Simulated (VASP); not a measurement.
Ba2Os:

```xyz
3
Lattice="0.0000 4.1576 0.0000 4.1576 0.0000 0.0000 2.0788 2.0788 -7.3966" Properties=species:S:1:pos:R:3 pbc="T T T"
Os    0.0000    0.0000    0.0000
Ba    2.0788    2.0788   -1.9231
Ba    4.1576    4.1576   -5.4735
```

| Quantity | Value |
| --- | --- |
| Program | VASP 6.6.1 |
| Task | relaxation of cell and atoms |
| Functional | PBEsol |
| Dispersion | D4 |
| Potentials or basis | VASP PAW PBE potentials, release 64 (Os_sv_GW, Ba_sv) |
| Cutoff | 560 eV |
| k mesh | 5 × 5 × 5 |
| Occupations | fermi-dirac, width 0.1 eV |
| Spin | no spin polarisation |

At the start: pressure -5.2 GPa; volume 42.62 Å³/atom.

How do energy, volume and symmetry change on relaxing?

Over 17 steps the energy falls by 335.7 meV/atom and the volume is 31.03 Å³/atom (-27.2 %); space group I4/mmm (No. 139, to 0.1 Å) before and after.

Step by step:
```csv
step,energy change (eV),largest force (eV/Å),pressure (GPa),volume (Å³)
1,0.0000,0.8791,-5.20,127.86
2,-0.8865,0.2813,-3.14,103.93
3,-0.9605,0.0626,-1.50,99.18
4,-0.9058,0.9701,3.42,90.10
5,-0.9755,0.2903,-0.34,96.49
6,-0.9757,0.3431,-0.06,95.92
7,-0.9980,0.2002,0.07,94.76
8,-1.0063,0.0715,0.18,93.54
9,-1.0063,0.0615,0.19,93.43
10,-1.0064,0.0205,-0.21,94.13
11,-1.0067,0.0192,-0.03,93.79
12,-1.0067,0.0179,-0.03,93.80
13,-1.0066,0.0015,-0.13,93.96
14,-1.0067,0.0169,-0.04,93.81
15,-1.0068,0.0159,-0.03,93.74
16,-1.0070,0.0127,-0.03,93.52
17,-1.0072,0.0059,-0.02,93.10
```

Final structure:
```yaml
crystal:
  lattice:
    - [0.00000, 3.67962, 0.00000]
    - [3.67962, 0.00000, 0.00000]
    - [1.83981, 1.83981, -6.87585]
  atoms:
    - { symbol: Os, position: [0.00000, 0.00000, 0.00000] }
    - { symbol: Ba, position: [0.37046, 0.37046, 0.25907] }
    - { symbol: Ba, position: [0.62954, 0.62954, 0.74093] }
```

Caveat: the volume moved by over 15 % at a fixed basis, so the end points are rough; the PAW data sets were made with another functional, which shifts forces and pressure a little.

Cost: the PBEsol+D4 cell relaxation behind this (3 atoms in its input) took 11 min on one MPI rank of AMD EPYC 7R13 (Zen 3). Command: `mpirun -np 1 vasp_std > vasp.out`. The host was shared with other jobs.
